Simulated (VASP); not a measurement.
# TaV (Cmmm) in VASP: notebook

TaV is run at these levels: PBE; tasks: single point.

Program: VASP 6.6.1. These are calculated values, not measurements. Logs are shortened: lines on timing, memory, paths and dates and some standing lists are left out, and cuts for length are marked.

**1. The cell of the first run**

It takes space group Cmmm (No. 65, orthorhombic). The conventional cell has a = 2.880 Å, b = 4.137 Å, c = 3.891 Å, α = 90.00°, β = 90.00°, γ = 90.00°. Ta (site symmetry mmm) has 8 V at 2.42 to 2.84 Å and 6 Ta at 2.52 to 2.88 Å within 3.2 Å. V (site symmetry mmm) has 8 Ta at 2.42 to 2.84 Å and 6 V at 2.52 to 2.88 Å within 3.2 Å.

**2. Single point, PBE, collinear spin, ferromagnetic start (11.59 Å³/atom)**

File INCAR:

```
SYSTEM = TaV
PREC = Accurate
ENCUT = 500
EDIFF = 1E-6
ISMEAR = -1
SIGMA = 0.08
LREAL = .FALSE.
LASPH = .TRUE.
NELM = 200
ALGO = Normal
ISIF = 2
LWAVE = .FALSE.
LCHARG = .TRUE.
ISPIN = 2
MAGMOM = 0 2
LORBIT = 11
LMAXMIX = 4
GGA = PE
LELF = .TRUE.
LVHAR = .TRUE.
NBANDS = 23
GGA_COMPAT = .FALSE.
```

File KPOINTS:

```
regular mesh
0
G
  12 12 8
  0 0 0
```

File POSCAR:

```
TaV
1.0
    1.4400546013     -2.0684147678      0.0000000000
    1.4400546013      2.0684147678      0.0000000000
    0.0000000000      0.0000000000      3.8910791584
Ta V
1 1
Direct
    0.0000000000      0.0000000000      0.0000000000
    0.5000000000      0.5000000000      0.5000000000
```

Potentials or basis: VASP PAW PBE potentials, release 64 (Ta_pv, V_sv).

On the command line:

```console
$ cat potpaw_PBE.64/Ta_pv/POTCAR potpaw_PBE.64/V_sv/POTCAR > POTCAR
$ mpirun -np 1 vasp_std > vasp.out
```

OUTCAR:

```text
SYSTEM = TaV
   PREC = Accurate
   ENCUT = 500
   EDIFF = 1E-6
   ISMEAR = -1
   LREAL = .FALSE.
   LASPH = .TRUE.
   NELM = 200
   ISIF = 2
   ISPIN = 2
   LORBIT = 11
   GGA = PE

 ion  position               nearest neighbor table
   1  0.000  0.000  0.000-   2 2.42   2 2.42   2 2.42   2 2.42   2 2.84   2 2.84   2 2.84   2 2.84

   2  0.500  0.500  0.500-   1 2.42   1 2.42   1 2.42   1 2.42   1 2.84   1 2.84   1 2.84   1 2.84

  LATTYP: Found a base centered orthorhombic cell.
 ALAT       =     2.8801092026
 B/A-ratio  =     1.4363446816
 C/A-ratio  =     1.3510179249

  Lattice vectors:

 A1 = (   1.4400546013,  -2.0684147678,   0.0000000000)
 A2 = (   1.4400546013,   2.0684147678,   0.0000000000)
 A3 = (   0.0000000000,   0.0000000000,   3.8910791584)

Analysis of symmetry for initial positions (statically):
=====================================================================
 Subroutine PRICEL returns:
 Original cell was already a primitive cell.

 Routine SETGRP: Setting up the symmetry group for a
 base centered orthorhombic supercell.

 Subroutine GETGRP returns: Found  8 space group operations
 (whereof  8 operations were pure point group operations)
 out of a pool of  8 trial point group operations.

The static configuration has the point symmetry D_2h.

Analysis of symmetry for dynamics (positions and initial velocities):
=====================================================================
 Subroutine PRICEL returns:
 Original cell was already a primitive cell.

 Routine SETGRP: Setting up the symmetry group for a
 base centered orthorhombic supercell.

 Subroutine GETGRP returns: Found  8 space group operations
 (whereof  8 operations were pure point group operations)
 out of a pool of  8 trial point group operations.

The dynamic configuration has the point symmetry D_2h.

Analysis of structural, dynamic, and magnetic symmetry:
=====================================================================
 Subroutine PRICEL returns:
 Original cell was already a primitive cell.

 Routine SETGRP: Setting up the symmetry group for a
 base centered orthorhombic supercell.

 Subroutine GETGRP returns: Found  8 space group operations
 (whereof  8 operations were pure point group operations)
 out of a pool of  8 trial point group operations.

The overall configuration has the point symmetry D_2h.

 Subroutine INISYM returns: Found  8 space group operations
 (whereof  8 operations are pure point group operations),
 and found     1 'primitive' translations

----------------------------------------------------------------------------------------

                                     Primitive cell

  volume of cell :      23.1802

  direct lattice vectors                    reciprocal lattice vectors
     1.440054601 -2.068414768  0.000000000     0.347209057 -0.241731014  0.000000000
     1.440054601  2.068414768  0.000000000     0.347209057  0.241731014  0.000000000
     0.000000000  0.000000000  3.891079158     0.000000000  0.000000000  0.256998113

  length of vectors
     2.520336665  2.520336665  3.891079158     0.423069749  0.423069749  0.256998113

  position of ions in fractional coordinates (direct lattice)
     0.000000000  0.000000000  0.000000000
     0.500000000  0.500000000  0.500000000

  ion indices of the primitive-cell ions
   primitive index   ion index
                 1           1
                 2           2

----------------------------------------------------------------------------------------

 KPOINTS: regular mesh

Automatic generation of k-mesh.
 Grid dimensions read from file:
 generate k-points for:   12   12    8

 Generating k-lattice:

  Cartesian coordinates                     Fractional coordinates (reciprocal lattice)
     0.028934088 -0.020144251  0.000000000     0.083333333  0.000000000  0.000000000
     0.028934088  0.020144251  0.000000000     0.000000000  0.083333333  0.000000000
     0.000000000  0.000000000  0.032124764     0.000000000  0.000000000  0.125000000

  Length of vectors
     0.035255812  0.035255812  0.032124764

  Shift w.r.t. Gamma in fractional coordinates (k-lattice)
     0.000000000  0.000000000  0.000000000

 Subroutine IBZKPT returns following result:
 ===========================================

 Found    215 irreducible k-points:

 Following reciprocal coordinates:
            Coordinates               Weight
  0.000000  0.000000  0.000000      1.000000
  0.083333 -0.000000  0.000000      4.000000
  0.166667 -0.000000  0.000000      4.000000
  0.250000  0.000000  0.000000      4.000000
  0.333333 -0.000000  0.000000      4.000000
  0.416667  0.000000  0.000000      4.000000
[... 16 lines left out ...]
  0.500000  0.166667  0.000000      4.000000
 -0.416667  0.166667  0.000000      4.000000
 [... further k-points ...]
   k-points           NKPTS =    215   k-points in BZ     NKDIM =    215   number of bands    NBANDS=     23
   number of dos      NEDOS =    301   number of ions     NIONS =      2
   total plane-waves  NPLWV =   9072
   dimension x,y,z NGX =    18 NGY =   18 NGZ =   28
   dimension x,y,z NGXF=    36 NGYF=   36 NGZF=   56
   ions per type =               1   1
   NGX,Y,Z   is equivalent  to a cutoff of  11.87, 11.87, 11.96 a.u.
   NGXF,Y,Z  is equivalent  to a cutoff of  23.75, 23.75, 23.93 a.u.
 SYSTEM =  TaV
   PREC   = accura    normal or accurate (medium, high low for compatibility)
   ISTART =      0    job   : 0-new  1-cont  2-samecut
   ICHARG =      2    charge: 1-file 2-atom 10-const
   ISPIN  =      2    spin polarized calculation?
   LNONCOLLINEAR =      F non collinear calculations
   LSORBIT =      F    spin-orbit coupling
   LASPH  =      T    aspherical Exc in radial PAW
   ENCUT  =  500.0 eV  36.75 Ry    6.06 a.u.   4.60  4.60  7.09*2*pi/ulx,y,z
   NELM   =    200;   NELMIN=  2; NELMDL= -5     # of ELM steps
   EDIFF  = 0.1E-05   stopping-criterion for ELM
   LREAL  =      F    real-space projection
   EDIFFG = 0.1E-04   stopping-criterion for IOM
   NSW    =      0    number of steps for IOM
   IBRION =     -1    ionic relax: 0-MD 1-quasi-New 2-CG
   NFREE  =      0    steps in history (QN), initial steepest desc. (CG)
   ISIF   =      2    stress and relaxation
   ISYM   =      2    0-nonsym 1-usesym 2-fastsym
   POTIM  = 0.5000    time-step for ionic-motion
   TEBEG  =    0.0;   TEEND  =   0.0 temperature during run
   PSTRESS=    0.0 pullay stress
   NELECT =      24.0000    total number of electrons
   NUPDOWN=      -1.0000    fix difference up-down
   EMIN   =  10.00;   EMAX   =-10.00  energy-range for DOS
   EFERMI =   0.00;   METHOD = LEGACY
   ISMEAR =    -1;   SIGMA  =   0.08  broadening in eV -4-tet -1-fermi 0-gaus
   EFERMI_NEDOS =   21; number of points for ismear=-14 and -15
   IALGO  =     38    algorithm
   IMIX   =      4    mixing-type and parameters
     AMIX     =   0.40;   BMIX     =  1.00
     AMIX_MAG =   1.60;   BMIX_MAG =  1.00
  volume/ion in A,a.u.               =      11.59        78.21
  Fermi-wavevector in a.u.,A,eV,Ry     =   1.656176  3.129718 37.319656  2.742917
  Thomas-Fermi vector in A             =   2.744145
   LORBIT       =     11    0 simple, 1 ext, 2 COOP (PROOUT), +10 PAW based schemes
   GGA     = PE    functional components
   LHFCALC =     F    Hartree Fock is set to
   AEXX    =    0.0000 exact exchange contribution
   IVDW    =     0    specifies the selected vdW correction
   LEPSILON=     F    determine dielectric tensor
   LRPA    =     F    only Hartree local field effects (RPA)
 spin polarized calculation
  energy-cutoff  :      500.00
  volume of cell :       23.18
 maximum number of plane-waves:       606
   NGX =  9   NGY =  9   NGZ = 15

 number of electron      24.0000009 magnetization      -0.0013128

 number of electron      24.0000009 magnetization       0.0006080

 Free energy of the ion-electron system (eV)
  ---------------------------------------------------
  ext. energy  EPLUGINS =         0.00000000
  ---------------------------------------------------
  free energy    TOTEN  =       -18.27906616 eV

  energy without entropy =      -18.23429956  energy(sigma->0) =      -18.25668286

 E-fermi :  10.8151     XC(G=0): -14.4223

 val. band max:       10.8077403181   @ k =  -0.1667   0.0833   0.5000
 cond. band min:      10.8167247710   @ k =   0.1667  -0.0000   0.1250
 fundamental gap:      0.0089844529
 Fermi energy:        10.8150570490

 spin component 1

 k-point     1 :       0.0000    0.0000    0.0000
  band No.  band energies     occupation
      1     -52.5102      1.00000
      2     -26.9193      1.00000
      3     -26.0599      1.00000
      4     -25.7901      1.00000
      5     -22.1047      1.00000
      6     -21.2548      1.00000
[... 15 lines left out ...]
     22      28.0439      0.00000
     23      29.7761      0.00000
[... 575 lines left out ...]
      1     -52.3540      1.00000
      2     -26.7225      1.00000
      3     -26.5468      1.00000
      4     -26.1358      1.00000
      5     -23.3857      1.00000
      6     -22.0441      1.00000
[... 15 lines left out ...]
     22      26.5472      0.00000
     23      30.3427      0.00000

 [... further k-points ...]

 spin component 2

 k-point     1 :       0.0000    0.0000    0.0000
  band No.  band energies     occupation
      1     -52.5094      1.00000
      2     -26.9187      1.00000
      3     -26.0592      1.00000
      4     -25.7894      1.00000
      5     -22.1047      1.00000
      6     -21.2548      1.00000
[... 15 lines left out ...]
     22      28.0443      0.00000
     23      29.7766      0.00000
[... 575 lines left out ...]
      1     -52.3532      1.00000
      2     -26.7218      1.00000
      3     -26.5462      1.00000
      4     -26.1351      1.00000
      5     -23.3858      1.00000
      6     -22.0442      1.00000
[... 15 lines left out ...]
     22      26.5475      0.00000
     23      30.3430      0.00000

 [... further k-points ...]

------------------------ aborting loop because EDIFF is reached ----------------------------------------

  FORCE on cell =-STRESS in cart. coord.  units (eV):
  Direction    XX          YY          ZZ          XY          YZ          ZX
  --------------------------------------------------------------------------------------
  -------------------------------------------------------------------------------------
  Total       16.1293761     16.2291054     15.6077547      0.0000000      0.0000000      0.0000000
  in kB     1114.8373270   1121.7304591   1078.7836639      0.0000000      0.0000000      0.0000000
  external PRESSURE =    1105.1171500 kB  Pullay stress =       0.0000000 kB

 VOLUME and BASIS-vectors are now :
 -----------------------------------------------------------------------------
  energy-cutoff  :      500.00
  volume of cell :       23.18
      direct lattice vectors                 reciprocal lattice vectors
     1.440054601 -2.068414768  0.000000000     0.347209057 -0.241731014  0.000000000
     1.440054601  2.068414768  0.000000000     0.347209057  0.241731014  0.000000000
     0.000000000  0.000000000  3.891079158     0.000000000  0.000000000  0.256998113

 POSITION                                       TOTAL-FORCE (eV/Angst)
 -----------------------------------------------------------------------------------
      0.00000      0.00000      0.00000        -0.000000      0.000000      0.000000
      1.44005      0.00000      1.94554         0.000000     -0.000000      0.000000
 -----------------------------------------------------------------------------------
    total drift:                               -0.000000     -0.000000     -0.000000

  FREE ENERGIE OF THE ION-ELECTRON SYSTEM (eV)
  ---------------------------------------------------
  free  energy   TOTEN  =       -18.2790661620 eV

  energy  without entropy=      -18.2342995573  energy(sigma->0) =      -18.25668286

 total charge

# of ion       s       p       d       tot
------------------------------------------
    1        0.491   6.241   3.094   9.826
    2        2.406   6.318   3.511  12.235
--------------------------------------------------
tot          2.897  12.559   6.605  22.061

 magnetization (x)

# of ion       s       p       d       tot
------------------------------------------
    1       -0.000   0.000  -0.000  -0.000
    2        0.000   0.000   0.000   0.000
--------------------------------------------------
tot          0.000   0.000   0.000   0.000
```

Run time: 4.5 min. Hardware: 1 thread of Intel Xeon 8259CL, shared host; peak memory 0.27 GiB.

Results:

- Free energy: -18.2791 eV
- Pressure: 110.5 GPa
- Band gap on the k mesh: zero (filled and empty bands overlap)
- Net moment: 0.00 μB per cell
- Valence electrons inside the program's atomic spheres: Ta 9.83; V 12.23

Levels at points of the mesh, in eV from the Fermi level:
Spin up:
```
           k point  band 9  band 10  band 11  band 12  band 13  band 14  band 15  band 16
(0.00, 0.00, 0.00)   -5.42    -2.51    -0.27     0.34     0.84     2.64     3.08     4.24
(0.50, 0.00, 0.00)   -2.49    -2.48    -1.13    -1.00     0.07     2.17     3.31     5.12
(0.50, 0.50, 0.00)   -5.46    -4.58    -2.64     2.70     3.99     4.38     5.19     7.05
(0.00, 0.00, 0.50)   -4.17    -1.38    -0.73     0.21     0.27     2.04     2.10     2.44
(0.50, 0.00, 0.50)   -5.41    -2.46    -1.99     2.59     3.00     3.06     4.31     5.13
(0.50, 0.50, 0.50)   -3.63    -2.67    -1.76     0.69     1.35     1.45     3.42     4.42
```
Spin down:
```tsv
k point	band 8	band 9	band 10	band 11	band 12	band 13	band 14	band 15	band 16	band 17
(0.00, 0.00, 0.00)	-8.18	-5.42	-2.51	-0.27	0.34	0.84	2.64	3.08	4.24	5.42
(0.50, 0.00, 0.00)	-4.45	-2.49	-2.48	-1.13	-1.00	0.07	2.17	3.32	5.12	7.17
(0.50, 0.50, 0.00)	-6.31	-5.46	-4.58	-2.64	2.70	3.99	4.38	5.19	7.05	7.65
(0.00, 0.00, 0.50)	-6.29	-4.17	-1.38	-0.73	0.21	0.27	2.04	2.10	2.44	4.30
(0.50, 0.00, 0.50)	-5.45	-5.41	-2.46	-1.99	2.60	3.00	3.06	4.31	5.13	6.67
(0.50, 0.50, 0.50)	-5.06	-3.63	-2.67	-1.75	0.70	1.35	1.45	3.42	4.43	10.93
```

Caveat: the cell stands under pressure; the moments typed at the start vanished in this run; spin-orbit coupling is left out, which moves the levels of the heavy elements.

**3. Single point, PBE, collinear spin, ferromagnetic start (11.59 Å³/atom)**

File INCAR:

```
PREC     = Accurate       # precision mode
ENCUT    = 500            # plane-wave cutoff, eV
EDIFF    = 1E-6           # SCF threshold, eV
ISMEAR   = -1             # smearing method
SIGMA    = 0.08           # smearing width, eV
LREAL    = False          # projectors in reciprocal space
LASPH    = True           # aspherical terms in the spheres
NELM     = 200            # most SCF steps
ALGO     = Normal         # electronic algorithm
ISIF     = 2              # what is computed and relaxed
LWAVE    = False          # write WAVECAR
LCHARG   = False          # write CHGCAR
ISPIN    = 2              # spin polarisation
MAGMOM   = 0 2            # initial moments
LORBIT   = 11             # projections on sites
LMAXMIX  = 4              # l up to which the mixer works
GGA      = PE             # functional
NBANDS   = 23             # bands
GGA_COMPAT= False
```

File KPOINTS:

```
regular mesh
0
Gamma
  12 12 8
```

POSCAR is that of step 2.

Potentials or basis: VASP PAW PBE potentials, release 64 (Ta_pv, V_sv).

On the command line:

```console
$ cat potpaw_PBE.64/Ta_pv/POTCAR potpaw_PBE.64/V_sv/POTCAR > POTCAR
$ mpirun -np 1 vasp_std > vasp.out
```

Run time: 3.8 min. Hardware: 1 thread of Intel Xeon 8259CL, shared host; peak memory 0.27 GiB.

The run converged. Its results:

* Free energy: -18.2791 eV
* Pressure: 110.5 GPa
* Band gap on the k mesh: zero (filled and empty bands overlap)
* Net moment: 0.00 μB per cell
* Valence electrons inside the program's atomic spheres: Ta 9.83; V 12.23

Stress tensor (GPa, compression positive):
```
111.48   0.00   0.00
  0.00 112.17   0.00
  0.00   0.00 107.88
```

Levels at points of the mesh, in eV from the Fermi level:
Spin up:
```tsv
k point	band 10	band 11	band 12	band 13	band 14	band 15
(0.00, 0.00, 0.00)	-2.51	-0.27	0.34	0.84	2.64	3.08
(0.50, 0.00, 0.00)	-2.48	-1.13	-1.00	0.07	2.17	3.31
(0.50, 0.50, 0.00)	-4.58	-2.64	2.70	3.99	4.38	5.19
(0.00, 0.00, 0.50)	-1.38	-0.73	0.21	0.27	2.04	2.10
(0.50, 0.00, 0.50)	-2.46	-1.99	2.59	3.00	3.06	4.31
(0.50, 0.50, 0.50)	-2.67	-1.76	0.69	1.35	1.45	3.42
```
Spin down:
```
           k point  band 10  band 11  band 12  band 13  band 14  band 15
(0.00, 0.00, 0.00)    -2.51    -0.27     0.34     0.84     2.64     3.08
(0.50, 0.00, 0.00)    -2.48    -1.13    -1.00     0.07     2.17     3.32
(0.50, 0.50, 0.00)    -4.58    -2.64     2.70     3.99     4.38     5.19
(0.00, 0.00, 0.50)    -1.38    -0.73     0.21     0.27     2.04     2.10
(0.50, 0.00, 0.50)    -2.46    -1.99     2.60     3.00     3.06     4.31
(0.50, 0.50, 0.50)    -2.67    -1.75     0.70     1.35     1.45     3.42
```

Caveat: the cell stands under pressure; the moments typed at the start vanished in this run; spin-orbit coupling is left out, which moves the levels of the heavy elements.

**4. Single point, PBE, collinear spin, ferromagnetic start (12.88 Å³/atom)**

This run uses another cell than the first one, of 12.88 Å³/atom.

File INCAR:

```
SYSTEM = TaV
ALGO = Normal ; EDIFF = 1E-6
ENCUT = 500 ; GGA = PE
GGA_COMPAT = .False. ; ISIF = 2
ISMEAR = -1 ; ISPIN = 2
LASPH = .True. ; LCHARG = .False.
LMAXMIX = 4 ; LORBIT = 11
LREAL = .False. ; LWAVE = .False.
MAGMOM = 0 2 ; NBANDS = 23
NELM = 200 ; PREC = Accurate
SIGMA = 0.08
```

File KPOINTS:

```
k-points
0
Gamma
  12 12 8
  0 0 0
```

File POSCAR:

```
TaV
1.0
    1.4915281558     -2.1423485341      0.0000000000
    1.4915281558      2.1423485341      0.0000000000
    0.0000000000      0.0000000000      4.0301625481
Ta V
1 1
Direct
    0.0000000000      0.0000000000      0.0000000000
    0.5000000000      0.5000000000      0.5000000000
```

On the command line:

```console
$ cat potpaw_PBE.64/Ta_pv/POTCAR potpaw_PBE.64/V_sv/POTCAR > POTCAR
$ mpirun -np 1 vasp_std > vasp.out
```

It took 5 min on 1 thread of Intel Xeon 8259CL, shared host; peak memory 0.29 GiB.

The run converged. Its results:

- Free energy: -19.6367 eV
- Pressure: 61.6 GPa
- Band gap on the k mesh: zero (filled and empty bands overlap)
- Net moment: 0.00 μB per cell
- Valence electrons inside the program's atomic spheres: Ta 9.52; V 11.97

Stress tensor (GPa, compression positive):
```
62.50  0.00  0.00
 0.00 61.94  0.00
 0.00  0.00 60.24
```

Levels at points of the mesh, in eV from the Fermi level:
Spin up:
```tsv
k point	band 10	band 11	band 12	band 13	band 14	band 15
(0.00, 0.00, 0.00)	-2.03	-0.10	0.44	0.89	2.44	2.80
(0.50, 0.00, 0.00)	-2.13	-1.07	-0.87	-0.11	2.01	2.96
(0.50, 0.50, 0.00)	-4.01	-2.17	2.06	3.63	3.90	4.68
(0.00, 0.00, 0.50)	-1.01	-0.50	0.20	0.26	1.87	1.93
(0.50, 0.00, 0.50)	-2.02	-1.60	2.02	2.72	2.78	3.34
(0.50, 0.50, 0.50)	-2.28	-1.55	0.68	1.33	1.35	3.10
```
Spin down:
```
           k point  band 9  band 10  band 11  band 12  band 13  band 14  band 15  band 16
(0.00, 0.00, 0.00)   -4.78    -2.03    -0.10     0.44     0.89     2.44     2.80     3.40
(0.50, 0.00, 0.00)   -2.22    -2.13    -1.07    -0.87    -0.11     2.01     2.96     4.74
(0.50, 0.50, 0.00)   -4.63    -4.01    -2.17     2.06     3.63     3.90     4.68     6.24
(0.00, 0.00, 0.50)   -4.14    -1.01    -0.50     0.20     0.26     1.87     1.93     2.29
(0.50, 0.00, 0.50)   -4.78    -2.02    -1.60     2.02     2.72     2.78     3.34     4.61
(0.50, 0.50, 0.50)   -3.17    -2.28    -1.55     0.68     1.33     1.35     3.10     3.94
```

Caveat: the cell stands under pressure; the moments typed at the start vanished in this run; spin-orbit coupling is left out, which moves the levels of the heavy elements.
